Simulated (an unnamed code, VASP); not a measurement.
# Cu in VASP and in the unnamed code

The input INCAR:

```
ALGO = Normal ; EDIFF = 1E-6
ENCUT = 520 ; ISIF = 2
ISMEAR = -1 ; LASPH = T
LCHARG = T ; LELF = T
LREAL = F ; LVHAR = T
LWAVE = F ; NBANDS = 12
NELM = 60 ; PREC = Accurate
SIGMA = 0.3
```

KPOINTS

```
k-points
0
Gamma
  15 15 15
```

The input POSCAR:

```
Cu
1.0
    0.0000000000      1.7588202533      1.7588202533
    1.7588202533      0.0000000000      1.7588202533
    1.7588202533      1.7588202533      0.0000000000
Cu
1
Direct
    0.0000000000      0.0000000000      0.0000000000
```

Input for the unnamed code:

```yaml
crystal:
  lattice:
    - [0.0, 1.7588202533, 1.7588202533]
    - [1.7588202533, 0.0, 1.7588202533]
    - [1.7588202533, 1.7588202533, 0.0]
  atoms:
    - { symbol: Cu, position: [0.0, 0.0, 0.0] }
hamiltonian:
  xc: lda
  pseudopotentials:
    kind: paw
    paw:
      Cu: "pseudopotentials/Cu.paw"
basis:
  ecutwfc: 420
  fft_grid_basis: typed
kpoints:
  mp_grid: { grid: [15, 15, 15], shift: [0, 0, 0] }
magnetization:
  spin_polarized: false
scf:
  occupations: { method: fermi_dirac, width: 0.3 }
  lower_state_search: "off"
output:
  stress: true
```

Alike in both runs: task single point; functional LDA; k mesh 15 × 15 × 15; occupations fermi-dirac, width 0.3 eV; no spin polarisation.

|  | VASP | unnamed code |
| --- | --- | --- |
| version | VASP 6.6.1 | unnamed code |
| potentials or method | VASP PAW LDA potentials, release 64 (Cu), cutoff 520 eV | plane waves (420 eV) with PAW, scalar-relativistic |
| valence electrons in the cell | 11 | 19 |

|  | VASP | unnamed code | unnamed code less VASP |
| --- | --- | --- | --- |
| pressure (GPa) | 1.4 | 0.6 | -0.82 |

LDA's correlation is that of Perdew and Zunger in VASP and of Perdew and Wang (1992) in the unnamed code. VASP's potentials hold 11 valence electrons a cell and the unnamed code's 19, so a difference there can come from the potentials and not from the codes.

Time and hardware:

- unnamed code: 1.2 s of wall time on 2 threads of an Arm Neoverse N1, started by `dft run input.yaml --threads 2 --pin off --max-ram 5120MiB --backend cpu --events-out ev --progress --plain --runs-dir out`.

Each run was timed once on a host shared with other jobs, which can slow it. A time includes anything else that the run computed. The unnamed code was a development build.
